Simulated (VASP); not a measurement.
# IrCl4 (I4_1/amd) in VASP: single point with PBEsol

Aim: the single point of IrCl4 with PBEsol.

Program: VASP 6.6.1. These are calculated values, not measurements. Logs are shortened: lines on timing, memory, paths and dates and some standing lists are left out, and cuts for length are marked.

## (1) The cell of the first run

It takes space group I4_1/amd (No. 141, tetragonal). The conventional cell has a = 8.176 Å, b = 8.176 Å, c = 7.302 Å, α = 90.00°, β = 90.00°, γ = 90.00°. Cl (site symmetry m) has 2 Ir at 2.58 to 2.88 Å and 8 Cl at 3.14 to 3.48 Å within 3.5 Å. Ir (site symmetry -4m2) has 8 Cl at 2.58 to 2.88 Å within 3.4 Å.

## (2) Single point, PBEsol

Contents of INCAR:

```
  PREC = Accurate
  ENCUT = 520
  EDIFF = 1E-7
  ISMEAR = -1
  SIGMA = 0.1
  LREAL = False
  LASPH = True
  NELM = 100
  ALGO = Normal
  ISIF = 2
  LWAVE = False
  LCHARG = True
  GGA = PS
  LELF = True
  LVHAR = True
  NBANDS = 48
```

Contents of KPOINTS:

```
Automatic mesh
0
Gamma
  6 6 6
```

Contents of POSCAR:

```
IrCl4
1.0
   -4.0881300000      4.0881300000      3.6508650000
    4.0881300000     -4.0881300000      3.6508650000
    4.0881300000      4.0881300000     -3.6508650000
Cl Ir
8 2
Direct
    0.3520000000      0.7950000000      0.5570000000
    0.7950000000      0.7380000000      0.4430000000
    0.7380000000      0.7950000000      0.9430000000
    0.7950000000      0.3520000000      0.0570000000
    0.6480000000      0.2050000000      0.4430000000
    0.2050000000      0.6480000000      0.9430000000
    0.2620000000      0.2050000000      0.0570000000
    0.2050000000      0.2620000000      0.5570000000
    0.1250000000      0.8750000000      0.2500000000
    0.8750000000      0.1250000000      0.7500000000
```

Potentials or basis: VASP PAW PBE potentials, release 64 (Cl, Ir).

Launch:

```
$ cat potpaw_PBE.64/Cl/POTCAR potpaw_PBE.64/Ir/POTCAR > POTCAR
$ mpirun -np 1 vasp_std > vasp.out
```

OUTCAR:

```text
PREC = Accurate
   ENCUT = 520
   EDIFF = 1E-7
   ISMEAR = -1
   LREAL = False
   LASPH = True
   NELM = 100
   ISIF = 2
   GGA = PS

 ion  position               nearest neighbor table
   1  0.352  0.795  0.557-   9 2.58  10 2.88
   2  0.795  0.738  0.443-  10 2.58   9 2.88
   3  0.738  0.795  0.943-   9 2.58  10 2.88
   4  0.795  0.352  0.057-  10 2.58   9 2.88
   5  0.648  0.205  0.443-  10 2.58   9 2.88
   6  0.205  0.648  0.943-   9 2.58  10 2.88
   7  0.262  0.205  0.057-  10 2.58   9 2.88
   8  0.205  0.262  0.557-   9 2.58  10 2.88
   9  0.125  0.875  0.250-   1 2.58   6 2.58   3 2.58   8 2.58   7 2.88   2 2.88   5 2.88   4 2.88

  10  0.875  0.125  0.750-   4 2.58   5 2.58   2 2.58   7 2.58   3 2.88   8 2.88   6 2.88   1 2.88

  LATTYP: Found a body centered tetragonal cell.
 ALAT       =     8.1762600000
 C/A-ratio  =     0.8930403387

  Lattice vectors:

 A1 = (  -4.0881300000,   4.0881300000,   3.6508650000)
 A2 = (   4.0881300000,  -4.0881300000,   3.6508650000)
 A3 = (   4.0881300000,   4.0881300000,  -3.6508650000)

Analysis of symmetry for initial positions (statically):
=====================================================================
 Subroutine PRICEL returns:
 Original cell was already a primitive cell.

 Routine SETGRP: Setting up the symmetry group for a
 body centered tetragonal supercell.

 Subroutine GETGRP returns: Found 16 space group operations
 (whereof  4 operations were pure point group operations)
 out of a pool of 16 trial point group operations.

The static configuration has the point symmetry C_2h.
 The point group associated with its full space group is D_4h.

Analysis of symmetry for dynamics (positions and initial velocities):
=====================================================================
 Subroutine PRICEL returns:
 Original cell was already a primitive cell.

 Routine SETGRP: Setting up the symmetry group for a
 body centered tetragonal supercell.

 Subroutine GETGRP returns: Found 16 space group operations
 (whereof  4 operations were pure point group operations)
 out of a pool of 16 trial point group operations.

The dynamic configuration has the point symmetry C_2h.
 The point group associated with its full space group is D_4h.

 Subroutine INISYM returns: Found 16 space group operations
 (whereof  4 operations are pure point group operations),
 and found     1 'primitive' translations

----------------------------------------------------------------------------------------

                                     Primitive cell

  volume of cell :     244.0648

  direct lattice vectors                    reciprocal lattice vectors
    -4.088130000  4.088130000  3.650865000     0.000000000  0.122305308  0.136953845
     4.088130000 -4.088130000  3.650865000     0.122305308  0.000000000  0.136953845
     4.088130000  4.088130000 -3.650865000     0.122305308  0.122305308  0.000000000

  length of vectors
     6.837721042  6.837721042  6.837721042     0.183616296  0.183616296  0.172965826

  position of ions in fractional coordinates (direct lattice)
     0.352000000  0.795000000  0.557000000
     0.795000000  0.738000000  0.443000000
     0.738000000  0.795000000  0.943000000
     0.795000000  0.352000000  0.057000000
     0.648000000  0.205000000  0.443000000
     0.205000000  0.648000000  0.943000000
     0.262000000  0.205000000  0.057000000
     0.205000000  0.262000000  0.557000000
     0.125000000  0.875000000  0.250000000
     0.875000000  0.125000000  0.750000000

  ion indices of the primitive-cell ions
   primitive index   ion index
                 1           1
                 2           2
                 3           3
                 4           4
                 5           5
                 6           6
                 7           7
                 8           8
                 9           9
                10          10

----------------------------------------------------------------------------------------

 KPOINTS: Automatic mesh

Automatic generation of k-mesh.
 Grid dimensions read from file:
 generate k-points for:    6    6    6

 Generating k-lattice:

  Cartesian coordinates                     Fractional coordinates (reciprocal lattice)
     0.000000000  0.020384218  0.022825641     0.166666667  0.000000000 -0.000000000
     0.020384218  0.000000000  0.022825641     0.000000000  0.166666667 -0.000000000
     0.020384218  0.020384218  0.000000000     0.000000000  0.000000000  0.166666667

  Length of vectors
     0.030602716  0.030602716  0.028827638

  Shift w.r.t. Gamma in fractional coordinates (k-lattice)
     0.000000000  0.000000000  0.000000000

 Subroutine IBZKPT returns following result:
 ===========================================

 Found     30 irreducible k-points:

 Following reciprocal coordinates:
            Coordinates               Weight
  0.000000  0.000000  0.000000      1.000000
  0.166667 -0.000000  0.000000      8.000000
  0.333333 -0.000000  0.000000      8.000000
  0.500000  0.000000  0.000000      4.000000
  0.166667  0.166667  0.000000      8.000000
  0.333333  0.166667  0.000000     16.000000
[... 16 lines left out ...]
 -0.333333 -0.333333  0.166667      8.000000
 -0.166667 -0.333333  0.166667      8.000000
 [... further k-points ...]
   k-points           NKPTS =     30   k-points in BZ     NKDIM =     30   number of bands    NBANDS=     48
   number of dos      NEDOS =    301   number of ions     NIONS =     10
   total plane-waves  NPLWV = 157464
   dimension x,y,z NGX =    54 NGY =   54 NGZ =   54
   dimension x,y,z NGXF=   108 NGYF=  108 NGZF=  108
   ions per type =               8   2
   NGX,Y,Z   is equivalent  to a cutoff of  13.13, 13.13, 13.13 a.u.
   NGXF,Y,Z  is equivalent  to a cutoff of  26.26, 26.26, 26.26 a.u.
 SYSTEM =  unknown system
   PREC   = accura    normal or accurate (medium, high low for compatibility)
   ISTART =      0    job   : 0-new  1-cont  2-samecut
   ICHARG =      2    charge: 1-file 2-atom 10-const
   ISPIN  =      1    spin polarized calculation?
   LNONCOLLINEAR =      F non collinear calculations
   LSORBIT =      F    spin-orbit coupling
   LASPH  =      T    aspherical Exc in radial PAW
   ENCUT  =  520.0 eV  38.22 Ry    6.18 a.u.  12.71 12.71 12.71*2*pi/ulx,y,z
   NELM   =    100;   NELMIN=  2; NELMDL= -5     # of ELM steps
   EDIFF  = 0.1E-06   stopping-criterion for ELM
   LREAL  =      F    real-space projection
   EDIFFG = 0.1E-05   stopping-criterion for IOM
   NSW    =      0    number of steps for IOM
   IBRION =     -1    ionic relax: 0-MD 1-quasi-New 2-CG
   NFREE  =      0    steps in history (QN), initial steepest desc. (CG)
   ISIF   =      2    stress and relaxation
   ISYM   =      2    0-nonsym 1-usesym 2-fastsym
   POTIM  = 0.5000    time-step for ionic-motion
   TEBEG  =    0.0;   TEEND  =   0.0 temperature during run
   PSTRESS=    0.0 pullay stress
   NELECT =      74.0000    total number of electrons
   NUPDOWN=      -1.0000    fix difference up-down
   EMIN   =  10.00;   EMAX   =-10.00  energy-range for DOS
   EFERMI =   0.00;   METHOD = LEGACY
   ISMEAR =    -1;   SIGMA  =   0.10  broadening in eV -4-tet -1-fermi 0-gaus
   EFERMI_NEDOS =   21; number of points for ismear=-14 and -15
   IALGO  =     38    algorithm
   IMIX   =      4    mixing-type and parameters
     AMIX     =   0.40;   BMIX     =  1.00
     AMIX_MAG =   1.60;   BMIX_MAG =  1.00
  volume/ion in A,a.u.               =      24.41       164.70
  Fermi-wavevector in a.u.,A,eV,Ry     =   1.099808  2.078336 16.457314  1.209578
  Thomas-Fermi vector in A             =   2.236209
   LORBIT       =      0    0 simple, 1 ext, 2 COOP (PROOUT), +10 PAW based schemes
   GGA     = PS    functional components
   LHFCALC =     F    Hartree Fock is set to
   AEXX    =    0.0000 exact exchange contribution
   IVDW    =     0    specifies the selected vdW correction
   LEPSILON=     F    determine dielectric tensor
   LRPA    =     F    only Hartree local field effects (RPA)
 non-spin polarized calculation
  energy-cutoff  :      520.00
  volume of cell :      244.06
 maximum number of plane-waves:      6593
 NGX is ok and might be reduce to    54

 number of electron      74.0000004 magnetization

 Free energy of the ion-electron system (eV)
  ---------------------------------------------------
  ext. energy  EPLUGINS =         0.00000000
  ---------------------------------------------------
  free energy    TOTEN  =       -33.14212449 eV

  energy without entropy =      -32.79539790  energy(sigma->0) =      -32.96876119

 E-fermi :   1.2569     XC(G=0):  -9.2220

 val. band max:        1.2443026829   @ k =   0.1667   0.1667   0.0000
 cond. band min:       1.2626752375   @ k =   0.1667   0.1667   0.1667
 fundamental gap:      0.0183725546
 Fermi energy:         1.2568866672

 k-point     1 :       0.0000    0.0000    0.0000
  band No.  band energies     occupation
      1     -13.7697      2.00000
      2     -12.8557      2.00000
      3     -12.8486      2.00000
      4     -12.8486      2.00000
      5     -12.8108      2.00000
      6     -12.7746      2.00000
[... 40 lines left out ...]
     47       9.1297      0.00000
     48       9.1297      0.00000

 k-point     2 :       0.1667   -0.0000    0.0000
  band No.  band energies     occupation
      1     -13.7128      2.00000
      2     -12.9314      2.00000
      3     -12.9018      2.00000
      4     -12.8518      2.00000
      5     -12.8426      2.00000
      6     -12.6759      2.00000
[... 40 lines left out ...]
     47       9.0936      0.00000
     48       9.1662      0.00000

 k-point     3 :       0.3333   -0.0000    0.0000
  band No.  band energies     occupation
      1     -13.5551      2.00000
      2     -13.0804      2.00000
      3     -13.0038      2.00000
      4     -12.8582      2.00000
      5     -12.8538      2.00000
      6     -12.6297      2.00000
[... 40 lines left out ...]
     47       9.3208      0.00000
     48       9.5539      0.00000

 k-point     4 :       0.5000    0.0000    0.0000
  band No.  band energies     occupation
      1     -13.3773      2.00000
      2     -13.2634      2.00000
      3     -13.0375      2.00000
      4     -12.8614      2.00000
      5     -12.8595      2.00000
      6     -12.6326      2.00000
[... 958 lines left out ...]
     47       9.5949      0.00000
     48      10.0954      0.00000

 k-point    23 :      -0.3333   -0.3333    0.1667
  band No.  band energies     occupation
      1     -13.3099      2.00000
      2     -13.2408      2.00000
      3     -13.1334      2.00000
      4     -12.8866      2.00000
      5     -12.8337      2.00000
      6     -12.6314      2.00000
[... 40 lines left out ...]
     47       9.8046      0.00000
     48       9.9172      0.00000

 k-point    24 :      -0.1667   -0.3333    0.1667
  band No.  band energies     occupation
      1     -13.4802      2.00000
      2     -13.1550      2.00000
      3     -13.0472      2.00000
      4     -12.8629      2.00000
      5     -12.8559      2.00000
      6     -12.6021      2.00000
[... 40 lines left out ...]
     47       9.4783      0.00000
     48       9.6912      0.00000

 [... further k-points ...]

------------------------ aborting loop because EDIFF is reached ----------------------------------------

  FORCE on cell =-STRESS in cart. coord.  units (eV):
  Direction    XX          YY          ZZ          XY          YZ          ZX
  --------------------------------------------------------------------------------------
  -------------------------------------------------------------------------------------
  Total      -22.2404567    -22.2404567    -10.4639355     -0.0000000      0.0000000      0.0000000
  in kB     -145.9987453   -145.9987453    -68.6911008     -0.0000000      0.0000000      0.0000000
  external PRESSURE =    -120.2295305 kB  Pullay stress =       0.0000000 kB

 VOLUME and BASIS-vectors are now :
 -----------------------------------------------------------------------------
  energy-cutoff  :      520.00
  volume of cell :      244.06
      direct lattice vectors                 reciprocal lattice vectors
    -4.088130000  4.088130000  3.650865000     0.000000000  0.122305308  0.136953845
     4.088130000 -4.088130000  3.650865000     0.122305308  0.000000000  0.136953845
     4.088130000  4.088130000 -3.650865000     0.122305308  0.122305308  0.000000000

 POSITION                                       TOTAL-FORCE (eV/Angst)
 -----------------------------------------------------------------------------------
      4.08813      0.46605      2.15401        -0.000000     -1.452722      1.023565
      1.57802      2.04406      3.97944         1.452722     -0.000000      1.023565
      4.08813      3.62208      2.15401         0.000000      1.452722      1.023565
     -1.57802      2.04407      3.97944        -1.452722     -0.000000      1.023565
     -0.00000      3.62208      1.49685         0.000000      1.452722     -1.023565
      5.66615      2.04406     -0.32858         1.452722     -0.000000     -1.023565
      0.00000      0.46605      1.49685         0.000000     -1.452722     -1.023565
      2.51011      2.04406     -0.32858        -1.452722     -0.000000     -1.023565
      4.08813     -2.04406      2.73815        -0.000000     -0.000000     -0.000000
      0.00000      6.13219      0.91272        -0.000000     -0.000000     -0.000000
 -----------------------------------------------------------------------------------
    total drift:                               -0.000000     -0.000000      0.000000

  FREE ENERGIE OF THE ION-ELECTRON SYSTEM (eV)
  ---------------------------------------------------
  free  energy   TOTEN  =       -33.1421244872 eV

  energy  without entropy=      -32.7953979009  energy(sigma->0) =      -32.96876119
```

It took 18 min on 1 thread of Intel Xeon 8481C, shared host; peak memory 0.55 GiB.

Results:

* Free energy: -33.1421 eV
* Pressure: -12.0 GPa
* Largest force: 1.777 eV/Å
* Band gap on the k mesh: zero (bands 37 and 38 overlap by 0.33 eV)

Forces in eV/Å, atoms in the order of the input:
```
Cl   0.000 -1.453  1.024
Cl   1.453  0.000  1.024
Cl   0.000  1.453  1.024
Cl  -1.453  0.000  1.024
Cl   0.000  1.453 -1.024
Cl   1.453  0.000 -1.024
Cl   0.000 -1.453 -1.024
Cl  -1.453  0.000 -1.024
Ir   0.000  0.000  0.000
Ir   0.000  0.000  0.000
```

Stress tensor (GPa, compression positive):
```
-14.60   0.00   0.00
  0.00 -14.60   0.00
  0.00   0.00  -6.87
```

Caveat: the stress differs along the axes, from -15 to -7 GPa; the PAW data sets were made with another functional, which shifts forces and pressure a little; spin-orbit coupling is left out, which moves the levels of the heavy elements.
